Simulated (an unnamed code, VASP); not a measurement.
**Two plane-wave programs on Pt**

```
Pt
1.0
     0.00000    1.97306    1.97306
     1.97306    0.00000    1.97306
     1.97306    1.97306    0.00000
Pt
1
Direct
  0.00000 0.00000 0.00000
```

Alike in both runs: task single point; functional LDA; k mesh 23 × 23 × 23; occupations fermi-dirac, width 0.1 eV; no spin polarisation.

|  | VASP | unnamed code |
| --- | --- | --- |
| version | VASP 6.6.1 | unnamed code |
| potentials or method | VASP PAW LDA potentials, release 64 (Pt), cutoff 520 eV | plane waves (420 eV) with PAW, scalar-relativistic |
| valence electrons in the cell | 10 | 18 |

```csv
,VASP,unnamed code,unnamed code less VASP
pressure (GPa),-10.0,-10.7,-0.64
```

LDA's correlation is that of Perdew and Zunger in VASP and of Perdew and Wang (1992) in the unnamed code. VASP's potentials hold 10 valence electrons a cell and the unnamed code's 18, so a difference there can come from the potentials and not from the codes.

Spin-orbit coupling is off throughout.
